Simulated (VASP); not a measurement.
# Li5Fe2P2C2O14 (P1) in VASP: single point with LDA

Aim: the single point of Li5Fe2P2C2O14 with LDA.

All numbers are computed with VASP 6.6.1; they aren't measurements. Logs are shortened: lines on timing, memory, paths and dates and some standing lists are left out, and cuts for length are marked.

### Step 1. The cell of the first run

The typed cell holds 25 atoms: a = 5.097 Å, b = 6.561 Å, c = 8.519 Å, α = 90.00°, β = 94.78°, γ = 90.00°.

### Step 2. Single point, LDA, collinear spin, ferromagnetic start

File INCAR:

```
SYSTEM = Li5Fe2P2C2O14
  PREC = Accurate
  ENCUT = 520
  EDIFF = 1E-6
  ISMEAR = -1
  SIGMA = 0.05
  LREAL = Auto
  LASPH = .True.
  NELM = 150
  ALGO = Normal
  ISIF = 2
  LWAVE = .False.
  LCHARG = .False.
  ISPIN = 2
  MAGMOM = 0 0 0 0 0 2.5 2.5 0 0 0 0 0 0 0 0 0 0 0 0 0 0 0 0 0 0
  LORBIT = 11
  LMAXMIX = 4
  NBANDS = 88
```

File KPOINTS:

```
regular mesh
0
Gamma
  2 2 2
  0 0 0
```

File POSCAR:

```
Li5Fe2P2C2O14
1.0
    5.0974490000      0.0000000000      0.0000000000
    0.0000000000      6.5613520000      0.0000000000
   -0.7098020000      0.0000000000      8.4893730000
Li Fe P C O
5 2 2 2 14
Direct
    0.7903831293      0.2975301432      0.3204241350
    0.7092810307      0.7672656489      0.2437635854
    0.2128233406      0.7936016845      0.6857632478
    0.2630056799      0.3243843647      0.8069264950
    0.7844682446      0.0735823958      0.9430614016
    0.2015000433      0.0024842441      0.3056291672
    0.7608634055      0.4981595257      0.6636532521
    0.2485548027      0.5067857966      0.4157433064
    0.7109614095     -0.0099674579      0.5760613888
    0.3191725278     -0.0410586111      0.0172804281
    0.7752110858      0.4963915973      0.9659017221
    0.0924447432     -0.0540284990      0.0633026726
    0.7711678959      0.4783770174      0.1086063718
    0.4937817586     -0.0392297197      0.1496576956
    0.1465755524      0.2973320133      0.3517338677
    0.1592703137      0.7064245296      0.3351248673
    0.8308522970      0.0057305263      0.4150836581
    0.5577194372      0.5037224036      0.4338482948
    0.4245817437     -0.0254063492      0.5240669717
    0.1732515337      0.5082489097      0.5907856799
    0.7865233810      0.7888618077      0.6850682612
    0.7908051548      0.1613082182      0.7103233655
    0.5658599087      0.5274675097      0.8602991057
    0.4099412612      0.0298414107      0.8939882839
    0.9697122600      0.4497548676      0.8851183709
```

Potentials or basis: VASP PAW LDA potentials, release 64 (Li_sv, Fe, P, C, O).

The run is started by

```sh
$ cat potpaw_LDA.64/Li_sv/POTCAR potpaw_LDA.64/Fe/POTCAR potpaw_LDA.64/P/POTCAR potpaw_LDA.64/C/POTCAR potpaw_LDA.64/O/POTCAR > POTCAR
$ mpirun -np 1 vasp_std > vasp.out
```

OUTCAR:

```text
SYSTEM = Li5Fe2P2C2O14
   PREC = Accurate
   ENCUT = 520
   EDIFF = 1E-6
   ISMEAR = -1
   LREAL = Auto
   LASPH = .True.
   NELM = 150
   ISIF = 2
   ISPIN = 2
   LORBIT = 11

 ion  position               nearest neighbor table
   1  0.790  0.298  0.320-  15 1.81  17 2.08  18 2.09  13 2.16   8 2.77   6 2.86
   2  0.709  0.767  0.244-  14 1.82  17 2.19  13 2.25
   3  0.213  0.794  0.686-  20 2.04  19 2.17  21 2.17
   4  0.263  0.324  0.807-  25 1.88  23 2.06  24 2.18  20 2.22
   5  0.784  0.074  0.943-  24 1.94  12 1.99  22 2.07
   6  0.202  0.002  0.306-  16 1.97  15 2.00  14 2.10  19 2.11  12 2.13  17 2.18  10 2.59   1 2.86

   7  0.761  0.498  0.664-  21 1.92  23 2.03  25 2.11  18 2.14  20 2.24  22 2.25  11 2.57
   8  0.249  0.507  0.416-  16 1.53  15 1.55  20 1.57  18 1.57   1 2.77
   9  0.711  0.990  0.576-  19 1.49  17 1.55  22 1.63  21 1.64
  10  0.319  0.959  0.017-  12 1.25  24 1.27  14 1.38   6 2.59
  11  0.775  0.496  0.966-  13 1.22  25 1.29  23 1.35   7 2.57
  12  0.092  0.946  0.063-  10 1.25   5 1.99   6 2.13
  13  0.771  0.478  0.109-  11 1.22   1 2.16   2 2.25
  14  0.494  0.961  0.150-  10 1.38   2 1.82   6 2.10
  15  0.147  0.297  0.352-   8 1.55   1 1.81   6 2.00
  16  0.159  0.706  0.335-   8 1.53   6 1.97
  17  0.831  0.006  0.415-   9 1.55   1 2.08   6 2.18   2 2.19
  18  0.558  0.504  0.434-   8 1.57   1 2.09   7 2.14
  19  0.425  0.975  0.524-   9 1.49   6 2.11   3 2.17
  20  0.173  0.508  0.591-   8 1.57   3 2.04   4 2.22   7 2.24
  21  0.787  0.789  0.685-   9 1.64   7 1.92   3 2.17
  22  0.791  0.161  0.710-   9 1.63   5 2.07   7 2.25
  23  0.566  0.527  0.860-  11 1.35   7 2.03   4 2.06
  24  0.410  0.030  0.894-  10 1.27   5 1.94   4 2.18
  25  0.970  0.450  0.885-  11 1.29   4 1.88   7 2.11

  LATTYP: Found a simple monoclinic cell.
 ALAT       =     5.0974490000
 B/A-ratio  =     1.2871834520
 C/A-ratio  =     1.6712270832
 COS(beta)  =    -0.0833199238

  Lattice vectors:

 A1 = (   5.0974490000,   0.0000000000,   0.0000000000)
 A2 = (   0.0000000000,   6.5613520000,   0.0000000000)
 A3 = (  -0.7098020000,   0.0000000000,   8.4893730000)

Analysis of symmetry for initial positions (statically):
=====================================================================
 Subroutine PRICEL returns:
 Original cell was already a primitive cell.

 Routine SETGRP: Setting up the symmetry group for a
 simple monoclinic supercell.

 Subroutine GETGRP returns: Found  1 space group operations
 (whereof  1 operations were pure point group operations)
 out of a pool of  4 trial point group operations.

The static configuration has the point symmetry C_1 .

Analysis of symmetry for dynamics (positions and initial velocities):
=====================================================================
 Subroutine PRICEL returns:
 Original cell was already a primitive cell.

 Routine SETGRP: Setting up the symmetry group for a
 simple monoclinic supercell.

 Subroutine GETGRP returns: Found  1 space group operations
 (whereof  1 operations were pure point group operations)
 out of a pool of  4 trial point group operations.

The dynamic configuration has the point symmetry C_1 .

Analysis of structural, dynamic, and magnetic symmetry:
=====================================================================
 Subroutine PRICEL returns:
 Original cell was already a primitive cell.

 Routine SETGRP: Setting up the symmetry group for a
 simple monoclinic supercell.

 Subroutine GETGRP returns: Found  1 space group operations
 (whereof  1 operations were pure point group operations)
 out of a pool of  4 trial point group operations.

The overall configuration has the point symmetry C_1 .

 Subroutine INISYM returns: Found  1 space group operations
 (whereof  1 operations are pure point group operations),
 and found     1 'primitive' translations

----------------------------------------------------------------------------------------

                                     Primitive cell

  volume of cell :     283.9369

  direct lattice vectors                    reciprocal lattice vectors
     5.097449000  0.000000000  0.000000000     0.196176558  0.000000000  0.016402450
     0.000000000  6.561352000  0.000000000     0.000000000  0.152407614  0.000000000
    -0.709802000  0.000000000  8.489373000     0.000000000  0.000000000  0.117794329

  length of vectors
     5.097449000  6.561352000  8.518994824     0.196861074  0.152407614  0.117794329

  position of ions in fractional coordinates (direct lattice)
     0.790383129  0.297530143  0.320424135
     0.709281031  0.767265649  0.243763585
     0.212823341  0.793601684  0.685763248
     0.263005680  0.324384365  0.806926495
     0.784468245  0.073582396  0.943061402
     0.201500043  0.002484244  0.305629167
[... 17 lines left out ...]
     0.409941261  0.029841411  0.893988284
[... 57 lines left out ...]
            Coordinates               Weight
  0.000000  0.000000  0.000000      1.000000
  0.500000  0.000000  0.000000      1.000000
  0.000000  0.500000  0.000000      1.000000
  0.500000  0.500000  0.000000      1.000000
  0.000000  0.000000  0.500000      1.000000
  0.500000  0.000000  0.500000      1.000000
  0.000000  0.500000  0.500000      1.000000
  0.500000  0.500000  0.500000      1.000000
   k-points           NKPTS =      8   k-points in BZ     NKDIM =      8   number of bands    NBANDS=     88
   number of dos      NEDOS =    301   number of ions     NIONS =     25
   total plane-waves  NPLWV = 128000
   dimension x,y,z NGX =    40 NGY =   50 NGZ =   64
   dimension x,y,z NGXF=    80 NGYF=  100 NGZF=  128
   ions per type =               5   2   2   2  14
   NGX,Y,Z   is equivalent  to a cutoff of  13.05, 12.67, 12.49 a.u.
   NGXF,Y,Z  is equivalent  to a cutoff of  26.09, 25.34, 24.98 a.u.
 SYSTEM =  Li5Fe2P2C2O14
   PREC   = accura    normal or accurate (medium, high low for compatibility)
   ISTART =      0    job   : 0-new  1-cont  2-samecut
   ICHARG =      2    charge: 1-file 2-atom 10-const
   ISPIN  =      2    spin polarized calculation?
   LNONCOLLINEAR =      F non collinear calculations
   LSORBIT =      F    spin-orbit coupling
   LASPH  =      T    aspherical Exc in radial PAW
   ENCUT  =  520.0 eV  38.22 Ry    6.18 a.u.   9.48 12.20 15.84*2*pi/ulx,y,z
   NELM   =    150;   NELMIN=  2; NELMDL= -5     # of ELM steps
   EDIFF  = 0.1E-05   stopping-criterion for ELM
   LREAL  =      T    real-space projection
   EDIFFG = 0.1E-04   stopping-criterion for IOM
   NSW    =      0    number of steps for IOM
   IBRION =     -1    ionic relax: 0-MD 1-quasi-New 2-CG
   NFREE  =      0    steps in history (QN), initial steepest desc. (CG)
   ISIF   =      2    stress and relaxation
   ISYM   =      2    0-nonsym 1-usesym 2-fastsym
   POTIM  = 0.5000    time-step for ionic-motion
   TEBEG  =    0.0;   TEEND  =   0.0 temperature during run
   PSTRESS=    0.0 pullay stress
   NELECT =     133.0000    total number of electrons
   NUPDOWN=      -1.0000    fix difference up-down
   EMIN   =  10.00;   EMAX   =-10.00  energy-range for DOS
   EFERMI =   0.00;   METHOD = LEGACY
   ISMEAR =    -1;   SIGMA  =   0.05  broadening in eV -4-tet -1-fermi 0-gaus
   EFERMI_NEDOS =   21; number of points for ismear=-14 and -15
   IALGO  =     38    algorithm
   IMIX   =      4    mixing-type and parameters
     AMIX     =   0.40;   BMIX     =  1.00
     AMIX_MAG =   1.60;   BMIX_MAG =  1.00
  volume/ion in A,a.u.               =      11.36        76.64
  Fermi-wavevector in a.u.,A,eV,Ry     =   1.271407  2.402612 21.993505  1.616477
  Thomas-Fermi vector in A             =   2.404342
   LORBIT       =     11    0 simple, 1 ext, 2 COOP (PROOUT), +10 PAW based schemes
   GGA     = CA    functional components
   LHFCALC =     F    Hartree Fock is set to
   AEXX    =    0.0000 exact exchange contribution
   IVDW    =     0    specifies the selected vdW correction
   LEPSILON=     F    determine dielectric tensor
   LRPA    =     F    only Hartree local field effects (RPA)
 spin polarized calculation
  energy-cutoff  :      520.00
  volume of cell :      283.94
 maximum number of plane-waves:      7664
 NGX is ok and might be reduce to    40

 number of electron     133.0000005 magnetization       9.0000773

 Free energy of the ion-electron system (eV)
  ---------------------------------------------------
  ext. energy  EPLUGINS =         0.00000000
  ---------------------------------------------------
  free energy    TOTEN  =      -184.86450752 eV

  energy without entropy =     -184.77806259  energy(sigma->0) =     -184.82128506

 E-fermi :   2.5029     XC(G=0):  -9.8643

 val. band max:        2.4951390977   @ k =   0.5000   0.5000   0.0000
 cond. band min:       2.5077239227   @ k =   0.5000   0.5000   0.5000
 fundamental gap:      0.0125848250
 Fermi energy:         2.5028793886

 spin component 1

 k-point     1 :       0.0000    0.0000    0.0000
  band No.  band energies     occupation
      1     -41.9423      1.00000
      2     -41.7556      1.00000
      3     -41.6518      1.00000
      4     -41.5358      1.00000
      5     -41.5342      1.00000
      6     -21.3017      1.00000
[... 637 lines left out ...]
     77       7.9823      0.00000
     78       8.1308      0.00000
 Fermi energy:         2.5028793886

 spin component 2

 k-point     1 :       0.0000    0.0000    0.0000
  band No.  band energies     occupation
      1     -41.9407      1.00000
      2     -41.7543      1.00000
      3     -41.6516      1.00000
      4     -41.5361      1.00000
      5     -41.5332      1.00000
      6     -21.2294      1.00000
[... 637 lines left out ...]
     77       8.1352      0.00000
     78       8.3170      0.00000
 [bands above 78 left out]

------------------------ aborting loop because EDIFF is reached ----------------------------------------

  FORCE on cell =-STRESS in cart. coord.  units (eV):
  Direction    XX          YY          ZZ          XY          YZ          ZX
  --------------------------------------------------------------------------------------
  -------------------------------------------------------------------------------------
  Total        0.4977547    -17.7887514    -18.2442206      0.3786178      0.6004811     -0.8424935
  in kB        2.8086918   -100.3769988   -102.9470852      2.1364352      3.3883488     -4.7539575
  external PRESSURE =     -66.8384641 kB  Pullay stress =       0.0000000 kB

 VOLUME and BASIS-vectors are now :
 -----------------------------------------------------------------------------
  energy-cutoff  :      520.00
  volume of cell :      283.94
      direct lattice vectors                 reciprocal lattice vectors
     5.097449000  0.000000000  0.000000000     0.196176558  0.000000000  0.016402450
     0.000000000  6.561352000  0.000000000     0.000000000  0.152407614  0.000000000
    -0.709802000  0.000000000  8.489373000     0.000000000  0.000000000  0.117794329

 POSITION                                       TOTAL-FORCE (eV/Angst)
 -----------------------------------------------------------------------------------
      3.80150      1.95220      2.72020        -0.732758      0.162176     -0.259905
      3.44250      5.03430      2.06940         0.356590     -0.522116      0.406669
      0.59810      5.20710      5.82170         0.133552     -0.004206     -0.140128
      0.76790      2.12840      6.85030         0.106256      0.205481     -0.111779
      3.32940      0.48280      8.00600         0.013846     -0.216219     -0.541823
      0.81020      0.01630      2.59460         0.384016     -0.280073      1.243201
[... 17 lines left out ...]
      1.45510      0.19580      7.58940        -1.538849     -1.178834     -0.337849
      4.31480      2.95100      7.51410         1.558850      0.237208      0.398939
 -----------------------------------------------------------------------------------
    total drift:                                0.007254      0.016000     -0.020451

  FREE ENERGIE OF THE ION-ELECTRON SYSTEM (eV)
  ---------------------------------------------------
  free  energy   TOTEN  =      -184.8645075235 eV

  energy  without entropy=     -184.7780625946  energy(sigma->0) =     -184.82128506

 total charge

# of ion       s       p       d       tot
------------------------------------------
    1        2.017   0.069   0.000   2.086
    2        2.010   0.055   0.000   2.065
    3        2.005   0.044   0.000   2.049
    4        2.009   0.053   0.000   2.062
    5        2.012   0.058   0.000   2.070
    6        0.303   0.412   5.988   6.703
[... 17 lines left out ...]
   24        1.561   3.570   0.000   5.131
   25        1.559   3.588   0.000   5.147
--------------------------------------------------
tot         35.973  57.339  11.927 105.239

 magnetization (x)

# of ion       s       p       d       tot
------------------------------------------
    1        0.000   0.000   0.000   0.000
    2       -0.000   0.000   0.000   0.000
    3        0.000   0.000   0.000   0.001
    4       -0.000  -0.000   0.000  -0.000
    5        0.000   0.001   0.000   0.001
    6        0.014   0.019   3.690   3.723
[... 17 lines left out ...]
   24        0.000   0.015   0.000   0.016
   25        0.005   0.093   0.000   0.098
--------------------------------------------------
tot          0.120   1.011   7.444   8.574
```

Wall time 32 min (1 thread of Intel Xeon 8259CL, shared host); peak memory 0.48 GiB.

Results:

- Free energy: -184.8645 eV
- Largest force: 5.138 eV/Å
- Band gap on the k mesh: zero (filled and empty bands overlap)
- Net moment: 9.00 μB per cell
- Site moments: Li +0.00, -0.00 (each value once); Fe +3.72, +3.79; P +0.02, +0.01; C +0.00, -0.00; O +0.06, +0.02, +0.09, +0.08, +0.05, +0.07, +0.12, +0.10 (each value once) μB
- Valence electrons inside the program's atomic spheres: Li 2.09, 2.06, 2.05, 2.07 (each value once); Fe 6.70, 6.67; P 2.41, 2.39; C 2.55, 2.59; O 5.17, 5.08, 5.14, 5.13, 5.11, 5.09, 5.16, 5.10, 5.06, 5.02, 5.15 (each value once)

Forces in eV/Å, atoms in the order of the input:
```
Li  -0.733  0.162 -0.260
Li   0.357 -0.522  0.407
Li   0.134 -0.004 -0.140
Li   0.106  0.205 -0.112
Li   0.014 -0.216 -0.542
Fe   0.384 -0.280  1.243
Fe   0.336 -0.406 -0.097
P    1.239 -0.238  2.007
P    1.350 -0.413  2.816
C    3.027  2.819  3.047
C   -0.908 -1.271 -3.253
O   -2.769 -0.112 -1.507
O   -0.560  0.571  1.708
O    0.134 -0.350 -0.973
O    0.457  0.955 -1.051
O   -0.520 -1.369 -0.508
O    0.900  0.151  0.533
O    0.488 -0.421 -0.017
O   -2.425  0.076  0.288
O   -0.754  0.330  0.049
O    0.702  1.893 -1.988
O   -0.350 -0.628 -2.915
O   -0.628  0.010  1.203
O   -1.539 -1.179 -0.338
O    1.559  0.237  0.399
```

Levels at points of the mesh, in eV from the Fermi level:
Spin up:
| k point | band 67 | band 68 | band 69 | band 70 | band 71 | band 72 | band 73 | band 74 | band 75 | band 76 |
| --- | --- | --- | --- | --- | --- | --- | --- | --- | --- | --- |
| (0.00, 0.00, 0.00) | -1.99 | -1.59 | -1.49 | -1.11 | -0.85 | 2.25 | 3.32 | 3.99 | 4.74 | 5.35 |
| (0.50, 0.00, 0.00) | -1.95 | -1.65 | -1.53 | -1.02 | -0.95 | 2.79 | 3.70 | 4.51 | 4.60 | 5.09 |
| (0.00, 0.50, 0.00) | -2.20 | -1.18 | -1.08 | -0.88 | -0.58 | 2.55 | 3.90 | 4.14 | 4.38 | 5.10 |
| (0.50, 0.50, 0.00) | -2.01 | -1.25 | -1.00 | -0.94 | -0.61 | 2.89 | 3.73 | 4.81 | 5.09 | 5.23 |
| (0.00, 0.00, 0.50) | -2.00 | -1.57 | -1.44 | -1.13 | -0.82 | 2.48 | 3.33 | 3.84 | 4.39 | 5.41 |
| (0.50, 0.00, 0.50) | -1.94 | -1.69 | -1.50 | -1.08 | -0.86 | 2.80 | 3.75 | 4.40 | 4.72 | 5.10 |
| (0.00, 0.50, 0.50) | -2.19 | -1.21 | -1.05 | -0.83 | -0.56 | 2.57 | 3.89 | 4.28 | 4.63 | 4.76 |
| (0.50, 0.50, 0.50) | -2.05 | -1.27 | -1.05 | -0.85 | -0.60 | 2.87 | 3.76 | 4.71 | 5.00 | 5.22 |
Spin down:
```csv
k point,band 57,band 58,band 59,band 60,band 61,band 62,band 63,band 64,band 65,band 66
"(0.00, 0.00, 0.00)",-2.48,-2.30,-2.17,-2.05,-1.99,0.06,0.08,0.12,0.20,0.23
"(0.50, 0.00, 0.00)",-2.57,-2.48,-2.18,-2.08,-2.00,-0.06,0.06,0.10,0.23,0.27
"(0.00, 0.50, 0.00)",-2.53,-2.44,-2.26,-2.08,-1.97,0.02,0.07,0.07,0.13,0.18
"(0.50, 0.50, 0.00)",-2.64,-2.44,-2.44,-2.18,-1.99,-0.07,-0.01,0.09,0.13,0.20
"(0.00, 0.00, 0.50)",-2.47,-2.34,-2.20,-2.07,-2.00,0.07,0.09,0.12,0.19,0.24
"(0.50, 0.00, 0.50)",-2.57,-2.43,-2.19,-2.13,-1.98,-0.06,0.06,0.11,0.23,0.28
"(0.00, 0.50, 0.50)",-2.51,-2.47,-2.29,-2.07,-2.02,0.03,0.08,0.08,0.14,0.16
"(0.50, 0.50, 0.50)",-2.55,-2.52,-2.49,-2.16,-2.00,-0.07,0.00,0.10,0.14,0.19
```

Caveat: the k points lie up to 0.62 Å⁻¹ apart; the cutoff is under 1.25 times the usual one of these potentials, so pressure, stress and relaxed cells hold a basis-set (Pulay) error; the atoms stand as in a frame of molecular dynamics; semilocal functionals often make such compounds metallic where correlation or magnetic order opens a gap, which also shifts bond lengths; the run started ferromagnetic, and an antiferromagnetic order may lie lower in energy; forces of over 1 eV/Å act on the atoms, so gaps and moduli don't describe the material at rest.
